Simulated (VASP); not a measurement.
# Al (P6_3/mmc) in VASP: a series of runs, part 2 of 2

VASP 6.6.1. Earlier steps stand in the parts before.

**3. Relaxation of cell and atoms, r2SCAN**

This run uses another cell than the first one, of 16.54 Å³/atom.

Input file POSCAR:

```
Al
1.0
    2.8600000000      0.0000000000      0.0000000000
   -1.4300000000      2.4768326548      0.0000000000
    0.0000000000      0.0000000000      4.6703800000
Al
2
Direct
    0.3333333333      0.6666666667      0.2500000000
    0.6666666667      0.3333333333      0.7500000000
```

Input file INCAR.step1:

```
SYSTEM = Al
PREC = Accurate ; ENCUT = 550
ISMEAR = 1 ; SIGMA = 0.1
LREAL = .FALSE. ; LASPH = .TRUE.
NELM = 120 ; GGA = PE
ALGO = Normal ; EDIFF = 1E-5
LWAVE = .TRUE. ; LCHARG = .FALSE.
GGA_COMPAT = .FALSE. ; IBRION = 2
ISIF = 3 ; EDIFFG = -0.005
NELMIN = 4 ; NSW = 100
```

Input file INCAR.step2:

```
SYSTEM = Al
PREC = Accurate ; ENCUT = 550
EDIFF = 1E-7 ; ISMEAR = 1
SIGMA = 0.1 ; LREAL = .FALSE.
LASPH = .TRUE. ; NELM = 120
ALGO = Normal ; ISIF = 3
LWAVE = .FALSE. ; LCHARG = .FALSE.
METAGGA = R2SCAN ; LMIXTAU = .TRUE.
IBRION = 2 ; NSW = 60
EDIFFG = -0.01 ; ISTART = 1
GGA_COMPAT = .FALSE. ; NELMIN = 4
```

Input file KPOINTS:

```
regular mesh
0
G
  9 9 5
  0 0 0
```

Potentials or basis: VASP PAW PBE potentials, release 64 (Al).

Run with:

```sh
> cat potpaw_PBE.64/Al/POTCAR > POTCAR
> cp INCAR.step1 INCAR
> mpirun -np 1 vasp_std > vasp.out
> cp INCAR.step2 INCAR
> mpirun -np 1 vasp_std > vasp.out
```

OUTCAR:

```text
SYSTEM = Al
   PREC = Accurate
   ENCUT = 550
   EDIFF = 1E-7
   ISMEAR = 1
   LREAL = .FALSE.
   LASPH = .TRUE.
   NELM = 120
   ISIF = 3
   METAGGA = R2SCAN
   IBRION = 2
   NSW = 60
   EDIFFG = -0.01
   ISTART = 1
   NELMIN = 4

 ion  position               nearest neighbor table
   1  0.333  0.667  0.250-   2 2.86   2 2.86   2 2.86   2 2.86   2 2.86   2 2.86
   2  0.667  0.333  0.750-   1 2.86   1 2.86   1 2.86   1 2.86   1 2.86   1 2.86

  LATTYP: Found a hexagonal cell.
 ALAT       =     2.8600000000
 C/A-ratio  =     1.6330000000

  Lattice vectors:

 A1 = (   2.8600000000,   0.0000000000,   0.0000000000)
 A2 = (  -1.4300000000,   2.4768326548,   0.0000000000)
 A3 = (   0.0000000000,   0.0000000000,   4.6703800000)

Analysis of symmetry for initial positions (statically):
=====================================================================
 Subroutine PRICEL returns:
 Original cell was already a primitive cell.

 Routine SETGRP: Setting up the symmetry group for a
 hexagonal supercell.

 Subroutine GETGRP returns: Found 24 space group operations
[... 274 lines left out ...]

[... ionic steps 4 to 10 ...]

--------------------------------------- Ionic step       11  -------------------------------------------

 number of electron       6.0000000 magnetization

------------------------ aborting loop because EDIFF is reached ----------------------------------------
[... 67 lines left out ...]
--------------------------------------- Ionic step       13  -------------------------------------------

 number of electron       6.0000000 magnetization

 Free energy of the ion-electron system (eV)
  ---------------------------------------------------
  ext. energy  EPLUGINS =         0.00000000
  ---------------------------------------------------
  free energy    TOTEN  =       -13.41281549 eV

  energy without entropy =      -13.41174358  energy(sigma->0) =      -13.41245819

 E-fermi :   8.3228     XC(G=0): -11.0062

 val. band max:        8.2411780066   @ k =   0.4444   0.0000   0.0000
 cond. band min:       8.3431095123   @ k =   0.3333   0.2222   0.2000
 fundamental gap:      0.1019315057
 Fermi energy:         8.3227867907

 k-point     1 :       0.0000    0.0000    0.0000
  band No.  band energies     occupation
      1      -3.7483      2.00000
      2       2.8649      2.00000
      3       3.0139      2.00000
      4      20.2921      0.00000
      5      20.7892      0.00000
      6      20.7892      0.00000
      7      20.8073      0.00000
[... 221 lines left out ...]
 k-point    24 :       0.3333    0.3333    0.2000
  band No.  band energies     occupation
      1       5.1752      2.00000
      2       5.1905      2.00000
      3       5.1905      2.00000
      4       8.9411     -0.00000
      5       9.4901     -0.00000
      6       9.4901     -0.00000
      7      14.4271      0.00000

 [... further k-points ...]

------------------------ aborting loop because EDIFF is reached ----------------------------------------

  FORCE on cell =-STRESS in cart. coord.  units (eV):
  Direction    XX          YY          ZZ          XY          YZ          ZX
  --------------------------------------------------------------------------------------
  -------------------------------------------------------------------------------------
  Total       -0.0115554     -0.0115554      0.0038712      0.0000000      0.0000000      0.0000000
  in kB       -0.5752355     -0.5752355      0.1927104      0.0000000      0.0000000      0.0000000
  external PRESSURE =      -0.3192535 kB  Pullay stress =       0.0000000 kB
[... 17 lines left out ...]
  FREE ENERGIE OF THE ION-ELECTRON SYSTEM (eV)
  ---------------------------------------------------
  free  energy   TOTEN  =       -13.4128154914 eV

  energy  without entropy=      -13.4117435777  energy(sigma->0) =      -13.41245819

 reached required accuracy - stopping structural energy minimisation
```

OUTCAR.step1:

```text
SYSTEM = Al
   PREC = Accurate
   ENCUT = 550
   ISMEAR = 1
   LREAL = .FALSE.
   LASPH = .TRUE.
   NELM = 120
   GGA = PE
   EDIFF = 1E-5
   IBRION = 2
[... 677 lines left out ...]
  -------------------------------------------------------------------------------------
  Total        0.0046799      0.0046799     -0.0011390      0.0000000     -0.0000000      0.0000000
  in kB        0.2247875      0.2247875     -0.0547094      0.0000000     -0.0000000      0.0000000
  external PRESSURE =       0.1316218 kB  Pullay stress =       0.0000000 kB
[... 17 lines left out ...]
  FREE ENERGIE OF THE ION-ELECTRON SYSTEM (eV)
  ---------------------------------------------------
  free  energy   TOTEN  =        -7.4487079775 eV

  energy  without entropy=       -7.4476703233  energy(sigma->0) =       -7.44836209

 reached required accuracy - stopping structural energy minimisation
```

OSZICAR.step1:

```text
N       E                     dE             d eps       ncg     rms          rms(c)
DAV:   1     0.194020393691E-01    0.19402E-01   -0.23853E+03   504   0.704E+02
DAV:   2    -0.732610683302E+01   -0.73455E+01   -0.70117E+01   658   0.507E+01
DAV:   3    -0.746963369232E+01   -0.14353E+00   -0.11224E+00   812   0.690E+00
DAV:   4    -0.747006454264E+01   -0.43085E-03   -0.43085E-03   693   0.353E-01
[... 36 lines left out ...]
       N       E                     dE             d eps       ncg     rms          rms(c)
DAV:   1    -0.744870886567E+01   -0.76408E-05   -0.14042E-04   700   0.707E-02    0.708E-03
DAV:   2    -0.744870819842E+01    0.66725E-06   -0.95938E-07   266   0.775E-03    0.359E-03
DAV:   3    -0.744870793305E+01    0.26537E-06   -0.52806E-07   252   0.434E-03    0.107E-03
DAV:   4    -0.744870797750E+01   -0.44454E-07   -0.47724E-08   252   0.195E-03
   7 F= -.74487080E+01 E0= -.74483621E+01  d E =-.855914E-03
```

It took 4.7 min on 1 thread of Intel Xeon 8481C, shared host; peak memory 0.15 GiB.

What came out:

```yaml
Free_energy: -13.4128 eV
Relaxed_volume: 16.09 Å³/atom
Relaxed_cell: a = 2.783 Å, b = 2.783 Å, c = 4.799 Å, α = 90.00°, β = 90.00°, γ = 120.00°
Space_group_after_relaxing_to_0.1_Å: P6_3/mmc (No. 194)
Energy_gained_by_relaxing: 16.0 meV/atom
Ionic_steps: 13
Pressure_after_relaxing: 0.0 GPa
Band_gap_on_the_k_mesh: zero (bands 3 and 4 overlap by 4.93 eV)
```

Stress tensor (GPa, compression positive):
```
-0.06  0.00  0.00
 0.00 -0.06  0.00
 0.00  0.00  0.02
```

Step by step:
| step | energy change (eV) | largest force (eV/Å) | pressure (GPa) | volume (Å³) |
| --- | --- | --- | --- | --- |
| 1 | 0.0000 | 0.0000 | -2.81 | 33.08 |
| 2 | -0.0207 | 0.0000 | 0.86 | 31.71 |
| 3 | -0.0208 | 0.0000 | 0.98 | 31.67 |
| 4 | -0.0307 | 0.0000 | 0.78 | 31.76 |
| 5 | -0.0307 | 0.0000 | 0.79 | 31.77 |
| 6 | -0.0308 | 0.0000 | 0.83 | 31.77 |
| 7 | -0.0309 | 0.0000 | 0.94 | 31.79 |
| 8 | -0.0316 | 0.0000 | -0.35 | 32.25 |
| 9 | -0.0318 | 0.0000 | 0.04 | 32.11 |
| 10 | -0.0318 | 0.0000 | 0.01 | 32.12 |
| 11 | -0.0319 | 0.0000 | 0.00 | 32.15 |
| 12 | -0.0320 | 0.0000 | -0.05 | 32.20 |
| 13 | -0.0320 | 0.0000 | -0.03 | 32.18 |

Final structure:
```
Al
1.0
     2.78274    0.00000    0.00000
    -1.39137    2.40992    0.00000
     0.00000    0.00000    4.79927
Al
2
Direct
  0.33333 0.66667 0.25000
  0.66667 0.33333 0.75000
```

Caveat: the PAW data sets were made with another functional, which shifts forces and pressure a little.

The gap in the log of VASP goes by the Fermi energy; the results here count the filled bands.